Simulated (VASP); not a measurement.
Wanted: the native input for a VASP 6.6.1 run.

```yaml
Task: single point
Functional: PBE
Potentials_or_basis: VASP PAW PBE potentials, release 64 (Ga_d, Ge_d)
Cutoff: 500 eV
k_mesh: 12 × 12 × 12
Occupations: gaussian, width 0.1 eV
Spin: no spin polarisation
Dipole_correction: no
Further_INCAR_settings: ALGO = Normal; EDIFF = 1e-06; NBANDS = 20
```

The structure of GaGe lies in POSCAR:

```
GaGe
1.0
    0.0000000000      2.9529899713      2.9529899713
    2.9529899713      0.0000000000      2.9529899713
    2.9529899713      2.9529899713      0.0000000000
Ga Ge
1 1
Direct
    0.7500000000      0.7500000000      0.7500000000
    0.0000000000      0.0000000000      0.0000000000
```

This cell differs from its parent crystal: strained.

The input as run:

INCAR

```
PREC = Accurate ; ENCUT = 500
EDIFF = 1E-6 ; ISMEAR = 0
SIGMA = 0.1 ; LREAL = False
LASPH = True ; NELM = 120
ALGO = Normal ; ISIF = 2
LWAVE = False ; LCHARG = False
GGA = PE ; NBANDS = 20
GGA_COMPAT = False
```

KPOINTS

```
regular mesh
0
Gamma
  12 12 12
```

Potentials or basis: VASP PAW PBE potentials, release 64 (Ga_d, Ge_d).

Run with:

```sh
$ cat potpaw_PBE.64/Ga_d/POTCAR potpaw_PBE.64/Ge_d/POTCAR > POTCAR
$ mpirun -np 1 vasp_std > vasp.out
```

Results of the run:

```yaml
Pressure: -2.4 GPa
Band_gap_on_the_k_mesh: zero (an odd number of electrons rules out a gap without spin polarisation)
```

Caveat: the cell differs from its parent crystal (strained); an odd number of electrons without spin polarisation forces a metal; a magnetic or distorted state may lie lower.

Wall time 61 s on 1 thread of Intel Xeon 8481C, on a shared host, peak memory 0.21 GiB.
